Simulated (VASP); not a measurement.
# FeI (Pmma) in VASP: single point with r2SCAN

Aim: the single point of FeI with r2SCAN.

All numbers are computed with VASP 6.6.1; they aren't measurements. Logs are shortened: lines on timing, memory, paths and dates and some standing lists are left out, and cuts for length are marked.

### Step 1. The cell of the first run

It takes space group Pmma (No. 51, orthorhombic). Conventional cell: a = 5.638 Å, b = 3.635 Å, c = 5.945 Å, α = 90.00°, β = 90.00°, γ = 90.00°. I (site symmetry mm2) has 8 Fe at 3.46 to 3.51 Å and 4 I at 3.52 to 3.64 Å within 4.5 Å. Fe (site symmetry mm2) has 8 I at 3.46 to 3.51 Å and 4 Fe at 3.55 to 3.64 Å within 4.5 Å.

### Step 2. Single point, r2SCAN

File POSCAR:

```
FeI
1.0
    5.6382630000      0.0000000000      0.0000000000
    0.0000000000      3.6353400000      0.0000000000
    0.0000000000      0.0000000000      5.9445590000
I Fe
2 2
Direct
    0.2500000000      0.0000000000      0.1770000000
    0.7500000000      0.0000000000      0.8230000000
    0.2500000000      0.5000000000      0.6820000000
    0.7500000000      0.5000000000      0.3180000000
```

File INCAR.step1:

```
PREC = Accurate
ENCUT = 520
ISMEAR = 1
SIGMA = 0.034
LREAL = False
LASPH = True
NELM = 100
NBANDS = 23
GGA = PE
ALGO = Normal
EDIFF = 1E-4
LWAVE = True
LCHARG = False
```

File INCAR.step2:

```
PREC = Accurate
ENCUT = 520
EDIFF = 1E-7
ISMEAR = 1
SIGMA = 0.034
LREAL = False
LASPH = True
NELM = 100
ALGO = Normal
ISIF = 2
LWAVE = False
LCHARG = False
METAGGA = R2SCAN
LMIXTAU = True
NBANDS = 23
ISTART = 1
```

File KPOINTS:

```
Automatic mesh
0
Gamma
  6 9 6
```

Potentials or basis: VASP PAW PBE potentials, release 64 (I, Fe).

On the command line:

```bash
cat potpaw_PBE.64/I/POTCAR potpaw_PBE.64/Fe/POTCAR > POTCAR
cp INCAR.step1 INCAR
mpirun -np 1 vasp_std > vasp.out
cp INCAR.step2 INCAR
mpirun -np 1 vasp_std > vasp.out
```

OUTCAR:

```text
PREC = Accurate
   ENCUT = 520
   EDIFF = 1E-7
   ISMEAR = 1
   LREAL = False
   LASPH = True
   NELM = 100
   ISIF = 2
   METAGGA = R2SCAN
   ISTART = 1

 ion  position               nearest neighbor table
   1  0.250  0.000  0.177-   2 3.52   2 3.52
   2  0.750  0.000  0.823-   1 3.52   1 3.52
   3  0.250  0.500  0.682-
   4  0.750  0.500  0.318-

  LATTYP: Found a simple orthorhombic cell.
 ALAT       =     3.6353400000
 B/A-ratio  =     1.5509589199
 C/A-ratio  =     1.6352140378

  Lattice vectors:

 A1 = (   0.0000000000,  -3.6353400000,   0.0000000000)
 A2 = (   5.6382630000,   0.0000000000,   0.0000000000)
 A3 = (   0.0000000000,   0.0000000000,   5.9445590000)

Analysis of symmetry for initial positions (statically):
=====================================================================
 Subroutine PRICEL returns:
 Original cell was already a primitive cell.

 Routine SETGRP: Setting up the symmetry group for a
 simple orthorhombic supercell.

 Subroutine GETGRP returns: Found  8 space group operations
 (whereof  4 operations were pure point group operations)
 out of a pool of  8 trial point group operations.

The static configuration has the point symmetry C_2h.
 The point group associated with its full space group is D_2h.

Analysis of symmetry for dynamics (positions and initial velocities):
=====================================================================
 Subroutine PRICEL returns:
 Original cell was already a primitive cell.

 Routine SETGRP: Setting up the symmetry group for a
 simple orthorhombic supercell.

 Subroutine GETGRP returns: Found  8 space group operations
 (whereof  4 operations were pure point group operations)
 out of a pool of  8 trial point group operations.

The dynamic configuration has the point symmetry C_2h.
 The point group associated with its full space group is D_2h.

 Subroutine INISYM returns: Found  8 space group operations
 (whereof  4 operations are pure point group operations),
 and found     1 'primitive' translations

----------------------------------------------------------------------------------------

                                     Primitive cell

  volume of cell :     121.8456

  direct lattice vectors                    reciprocal lattice vectors
     5.638263000  0.000000000  0.000000000     0.177359588  0.000000000  0.000000000
     0.000000000  3.635340000  0.000000000     0.000000000  0.275077434  0.000000000
     0.000000000  0.000000000  5.944559000     0.000000000  0.000000000  0.168221057

  length of vectors
     5.638263000  3.635340000  5.944559000     0.177359588  0.275077434  0.168221057

  position of ions in fractional coordinates (direct lattice)
     0.250000000  0.000000000  0.177000000
     0.750000000  0.000000000  0.823000000
     0.250000000  0.500000000  0.682000000
     0.750000000  0.500000000  0.318000000

  ion indices of the primitive-cell ions
   primitive index   ion index
                 1           1
                 2           2
                 3           3
                 4           4

----------------------------------------------------------------------------------------

 KPOINTS: Automatic mesh

Automatic generation of k-mesh.
 Grid dimensions read from file:
 generate k-points for:    6    9    6

 Generating k-lattice:

  Cartesian coordinates                     Fractional coordinates (reciprocal lattice)
     0.029559931  0.000000000  0.000000000     0.166666667  0.000000000  0.000000000
     0.000000000  0.030564159  0.000000000     0.000000000  0.111111111  0.000000000
     0.000000000  0.000000000  0.028036843     0.000000000  0.000000000  0.166666667

  Length of vectors
     0.029559931  0.030564159  0.028036843

  Shift w.r.t. Gamma in fractional coordinates (k-lattice)
     0.000000000  0.000000000  0.000000000

 Subroutine IBZKPT returns following result:
 ===========================================

 Found     80 irreducible k-points:

 Following reciprocal coordinates:
            Coordinates               Weight
  0.000000  0.000000  0.000000      1.000000
  0.166667  0.000000  0.000000      2.000000
  0.333333  0.000000  0.000000      2.000000
  0.500000  0.000000  0.000000      1.000000
  0.000000  0.111111  0.000000      2.000000
  0.166667  0.111111  0.000000      4.000000
[... 16 lines left out ...]
  0.333333  0.000000  0.166667      4.000000
  0.500000  0.000000  0.166667      2.000000
 [... further k-points ...]
   k-points           NKPTS =     80   k-points in BZ     NKDIM =     80   number of bands    NBANDS=     23
   number of dos      NEDOS =    301   number of ions     NIONS =      4
   total plane-waves  NPLWV =  56448
   dimension x,y,z NGX =    42 NGY =   28 NGZ =   48
   dimension x,y,z NGXF=    84 NGYF=   56 NGZF=   96
   ions per type =               2   2
   NGX,Y,Z   is equivalent  to a cutoff of  12.38, 12.80, 13.42 a.u.
   NGXF,Y,Z  is equivalent  to a cutoff of  24.77, 25.61, 26.85 a.u.
 SYSTEM =  unknown system
   PREC   = accura    normal or accurate (medium, high low for compatibility)
   ISTART =      1    job   : 0-new  1-cont  2-samecut
   ICHARG =      0    charge: 1-file 2-atom 10-const
   ISPIN  =      1    spin polarized calculation?
   LNONCOLLINEAR =      F non collinear calculations
   LSORBIT =      F    spin-orbit coupling
   LASPH  =      T    aspherical Exc in radial PAW
   ENCUT  =  520.0 eV  38.22 Ry    6.18 a.u.  10.48  6.76 11.05*2*pi/ulx,y,z
   NELM   =    100;   NELMIN=  2; NELMDL=  0     # of ELM steps
   EDIFF  = 0.1E-06   stopping-criterion for ELM
   LREAL  =      F    real-space projection
   EDIFFG = 0.1E-05   stopping-criterion for IOM
   NSW    =      0    number of steps for IOM
   IBRION =     -1    ionic relax: 0-MD 1-quasi-New 2-CG
   NFREE  =      0    steps in history (QN), initial steepest desc. (CG)
   ISIF   =      2    stress and relaxation
   ISYM   =      2    0-nonsym 1-usesym 2-fastsym
   POTIM  = 0.5000    time-step for ionic-motion
   TEBEG  =    0.0;   TEEND  =   0.0 temperature during run
   PSTRESS=    0.0 pullay stress
   NELECT =      30.0000    total number of electrons
   NUPDOWN=      -1.0000    fix difference up-down
   EMIN   =  10.00;   EMAX   =-10.00  energy-range for DOS
   EFERMI =   0.00;   METHOD = LEGACY
   ISMEAR =     1;   SIGMA  =   0.03  broadening in eV -4-tet -1-fermi 0-gaus
   EFERMI_NEDOS =   21; number of points for ismear=-14 and -15
   IALGO  =     38    algorithm
   IMIX   =      4    mixing-type and parameters
     AMIX     =   0.40;   BMIX     =  1.00
     AMIX_MAG =   1.60;   BMIX_MAG =  1.00
  volume/ion in A,a.u.               =      30.46       205.56
  Fermi-wavevector in a.u.,A,eV,Ry     =   1.026074  1.938998 14.324586  1.052827
  Thomas-Fermi vector in A             =   2.159947
   LORBIT       =      0    0 simple, 1 ext, 2 COOP (PROOUT), +10 PAW based schemes
   METAGGA = R2SCAN    functional components
   LHFCALC =     F    Hartree Fock is set to
   AEXX    =    0.0000 exact exchange contribution
   IVDW    =     0    specifies the selected vdW correction
   LEPSILON=     F    determine dielectric tensor
   LRPA    =     F    only Hartree local field effects (RPA)
 non-spin polarized calculation
 Methfessel and Paxton  Order N= 1 SIGMA  =   0.03
  energy-cutoff  :      520.00
  volume of cell :      121.85
 maximum number of plane-waves:      3314
 NGX is ok and might be reduce to    42
   NGX = 21   NGY = 13   NGZ = 23

 number of electron      29.9999995 magnetization

 Free energy of the ion-electron system (eV)
  ---------------------------------------------------
  ext. energy  EPLUGINS =         0.00000000
  ---------------------------------------------------
  free energy    TOTEN  =       -67.62897167 eV

  energy without entropy =      -67.62712143  energy(sigma->0) =      -67.62835493

 E-fermi :   3.8281     XC(G=0):  -9.3683

 val. band max:        3.8276261486   @ k =   0.1667   0.1111   0.3333
 cond. band min:       3.8285365536   @ k =   0.1667   0.2222   0.0000
 fundamental gap:      0.0009104050
 Fermi energy:         3.8281323066

 k-point     1 :       0.0000    0.0000    0.0000
  band No.  band energies     occupation
      1     -10.5666      2.00000
      2      -9.6126      2.00000
      3      -1.1720      2.00000
      4      -0.8824      2.00000
      5       0.4974      2.00000
      6       1.2969      2.00000
[... 15 lines left out ...]
     22       9.4278      0.00000
     23      10.7133      0.00000

 k-point     2 :       0.1667    0.0000    0.0000
  band No.  band energies     occupation
      1     -10.5072      2.00000
      2      -9.6807      2.00000
      3      -1.2626      2.00000
      4      -0.8224      2.00000
      5       0.6649      2.00000
      6       0.7431      2.00000
[... 15 lines left out ...]
     22       9.5268      0.00000
     23      10.7891      0.00000

 k-point     3 :       0.3333    0.0000    0.0000
  band No.  band energies     occupation
      1     -10.3416      2.00000
      2      -9.8640      2.00000
      3      -1.2930      2.00000
      4      -0.7937      2.00000
      5       0.1831      2.00000
      6       0.6470      2.00000
[... 15 lines left out ...]
     22       9.4267      0.00000
     23      10.1009      0.00000

 k-point     4 :       0.5000    0.0000    0.0000
  band No.  band energies     occupation
      1     -10.1073      2.00000
      2     -10.1073      2.00000
      3      -1.0788      2.00000
      4      -1.0788      2.00000
      5       0.3047      2.00000
      6       0.3047      2.00000
[... 15 lines left out ...]
     22       8.6499      0.00000
     23      10.4331      0.00000

 k-point     5 :       0.0000    0.1111    0.0000
  band No.  band energies     occupation
      1     -10.4959      2.00000
      2      -9.5471      2.00000
      3      -1.0980      2.00000
      4      -0.8073      2.00000
      5       0.5622      2.00000
      6       1.3348      2.00000
[... 15 lines left out ...]
     22       9.6205      0.00000
     23      10.3845      0.00000

 k-point     6 :       0.1667    0.1111    0.0000
  band No.  band energies     occupation
      1     -10.4370      2.00000
      2      -9.6150      2.00000
      3      -1.1804      2.00000
      4      -0.7503      2.00000
      5       0.7172      2.00000
      6       0.7778      2.00000
[... 15 lines left out ...]
     22       9.7351      0.00000
     23      10.4838      0.00000

 k-point     7 :       0.3333    0.1111    0.0000
  band No.  band energies     occupation
      1     -10.2725      2.00000
      2      -9.7978      2.00000
      3      -1.2039      2.00000
      4      -0.7264      2.00000
      5       0.2695      2.00000
      6       0.7070      2.00000
[... 353 lines left out ...]
     22       6.9333      0.00000
     23       7.4601      0.00000

 k-point    21 :       0.0000    0.0000    0.1667
  band No.  band energies     occupation
      1     -10.5443      2.00000
      2      -9.6354      2.00000
      3      -1.1308      2.00000
      4      -0.9445      2.00000
      5       0.2399      2.00000
      6       1.1704      2.00000
[... 15 lines left out ...]
     22       9.1516      0.00000
     23      10.1299      0.00000

 k-point    22 :       0.1667    0.0000    0.1667
  band No.  band energies     occupation
      1     -10.4867      2.00000
      2      -9.6987      2.00000
      3      -1.4306      2.00000
      4      -0.6903      2.00000
      5       0.1426      2.00000
      6       1.0871      2.00000
[... 15 lines left out ...]
     22       9.2525      0.00000
     23      10.2200      0.00000

 k-point    23 :       0.3333    0.0000    0.1667
  band No.  band energies     occupation
      1     -10.3265      2.00000
      2      -9.8706      2.00000
      3      -1.5623      2.00000
      4      -0.9353      2.00000
      5       0.2611      2.00000
      6       1.0239      2.00000
[... 15 lines left out ...]
     22       9.6166      0.00000
     23       9.6423      0.00000

 k-point    24 :       0.5000    0.0000    0.1667
  band No.  band energies     occupation
      1     -10.1016      2.00000
      2     -10.1016      2.00000
      3      -1.3719      2.00000
      4      -1.3719      2.00000
      5       0.6727      2.00000
      6       0.6727      2.00000
[... 15 lines left out ...]
     22       8.4718      0.00000
     23      10.2408      0.00000

 [... further k-points ...]

------------------------ aborting loop because EDIFF is reached ----------------------------------------

  FORCE on cell =-STRESS in cart. coord.  units (eV):
  Direction    XX          YY          ZZ          XY          YZ          ZX
  --------------------------------------------------------------------------------------
  -------------------------------------------------------------------------------------
  Total       -7.1264852     -3.0433634     -6.4194074      0.0000000      0.0000000      0.0000000
  in kB      -93.7078481    -40.0179082    -84.4103137      0.0000000      0.0000000      0.0000000
  external PRESSURE =     -72.7120233 kB  Pullay stress =       0.0000000 kB

 VOLUME and BASIS-vectors are now :
 -----------------------------------------------------------------------------
  energy-cutoff  :      520.00
  volume of cell :      121.85
      direct lattice vectors                 reciprocal lattice vectors
     5.638263000  0.000000000  0.000000000     0.177359588  0.000000000  0.000000000
     0.000000000  3.635340000  0.000000000     0.000000000  0.275077434  0.000000000
     0.000000000  0.000000000  5.944559000     0.000000000  0.000000000  0.168221057

 POSITION                                       TOTAL-FORCE (eV/Angst)
 -----------------------------------------------------------------------------------
      1.40957      0.00000      1.05219         0.000000      0.000000      1.259909
      4.22870      0.00000      4.89237         0.000000      0.000000     -1.259909
      1.40957      1.81767      4.05419        -0.000000     -0.000000      0.167344
      4.22870      1.81767      1.89037         0.000000      0.000000     -0.167344
 -----------------------------------------------------------------------------------
    total drift:                                0.000000      0.000000      0.000000

  FREE ENERGIE OF THE ION-ELECTRON SYSTEM (eV)
  ---------------------------------------------------
  free  energy   TOTEN  =       -67.6289716737 eV

  energy  without entropy=      -67.6271214298  energy(sigma->0) =      -67.62835493
```

Wall time 19 min (1 thread of Intel Xeon 6975P-C (Granite Rapids), shared host); peak memory 0.39 GiB.

Results:

```yaml
Free_energy: -67.6290 eV
Pressure: -7.3 GPa
Largest_force: 1.260 eV/Å
Band_gap_on_the_k_mesh: zero (bands 15 and 16 overlap by 0.41 eV)
```

Forces in eV/Å, atoms in the order of the input:
```
I    0.000  0.000  1.260
I    0.000  0.000 -1.260
Fe   0.000  0.000  0.167
Fe   0.000  0.000 -0.167
```

Levels at points of the mesh, in eV from the Fermi level:
```tsv
k point	band 13	band 14	band 15	band 16	band 17	band 18
(0.00, 0.00, 0.00)	-0.72	-0.56	-0.49	-0.05	-0.01	0.06
(0.50, 0.00, 0.00)	-0.72	-0.72	0.01	0.01	0.33	0.33
(0.00, 0.00, 0.50)	-0.39	-0.26	-0.09	-0.03	0.01	0.14
(0.50, 0.00, 0.50)	-0.41	-0.41	0.25	0.25	0.35	0.35
```

Caveat: the stress differs along the axes, from -9 to -4 GPa; the PAW data sets were made with another functional, which shifts forces and pressure a little; spin-orbit coupling is left out, which moves the levels of the heavy elements; the run has no spin polarisation; semilocal functionals often make such compounds metallic where correlation or magnetic order opens a gap, which also shifts bond lengths.
